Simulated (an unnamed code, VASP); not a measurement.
Two plane-wave programs on Cd

INCAR

```
SYSTEM = Cd
PREC = Accurate
ENCUT = 520
EDIFF = 1E-6
ISMEAR = -1
SIGMA = 0.1
LREAL = .FALSE.
LASPH = .TRUE.
NELM = 100
ALGO = Normal
ISIF = 2
LWAVE = .FALSE.
LCHARG = .TRUE.
GGA = CA
LELF = .TRUE.
LVHAR = .TRUE.
NBANDS = 19
```

Contents of KPOINTS:

```
Automatic mesh
0
G
  13 13 6
  0 0 0
```

The input POSCAR:

```
Cd
1.0
    2.8818641727      0.0000000000      0.0000000000
   -1.4409320863      2.4957675838      0.0000000000
    0.0000000000      0.0000000000      5.6383707528
Cd
2
Direct
    0.3333333333      0.6666666667      0.2500000000
    0.6666666667      0.3333333333      0.7500000000
```

Input for the unnamed code:

```yaml
crystal:
  lattice:
    - [2.8818641727, 0.0, 0.0]
    - [-1.4409320863, 2.4957675838, 0.0]
    - [0.0, 0.0, 5.6383707528]
  atoms:
    - { symbol: Cd, position: [0.3333333333, 0.6666666667, 0.25] }
    - { symbol: Cd, position: [0.6666666667, 0.3333333333, 0.75] }
hamiltonian:
  xc: lda
  pseudopotentials:
    kind: paw
    paw:
      Cd: "pseudopotentials/Cd.paw"
basis:
  ecutwfc: 800
  fft_grid_basis: typed
kpoints:
  mp_grid: { grid: [13, 13, 6], shift: [0, 0, 0] }
magnetization:
  spin_polarized: false
scf:
  occupations: { method: fermi_dirac, width: 0.1 }
  lower_state_search: "off"
output:
  stress: true
```

Alike in both runs: task single point; functional LDA; k mesh 13 × 13 × 6; occupations fermi-dirac, width 0.1 eV; no spin polarisation.

```csv
,VASP,unnamed code
version,VASP 6.6.1,unnamed code
potentials or method,"VASP PAW LDA potentials, release 64 (Cd), cutoff 520 eV","plane waves (800 eV) with PAW, scalar-relativistic"
valence electrons in the cell,24,40
```

```csv
,VASP,unnamed code,unnamed code less VASP
pressure (GPa),0.8,0.1,-0.71
"traceless stress, the component that is largest in VASP (GPa)",-2.29,-1.90,+0.390
```

LDA's correlation is that of Perdew and Zunger in VASP and of Perdew and Wang (1992) in the unnamed code. VASP's potentials hold 24 valence electrons a cell and the unnamed code's 40, so a difference there can come from the potentials and not from the codes.

Run times:

- unnamed code: 6.4 s of wall time on 2 threads of an Intel Xeon Platinum 8375C (Ice Lake), started by `dft run input.yaml --threads 2 --pin off --max-ram 5120MiB --backend cpu --events-out ev --progress --plain --runs-dir out`.

Each run was timed once on a host shared with other jobs, which can slow it. A time includes anything else that the run computed. The unnamed code was a development build. These times show the scale of the cost.
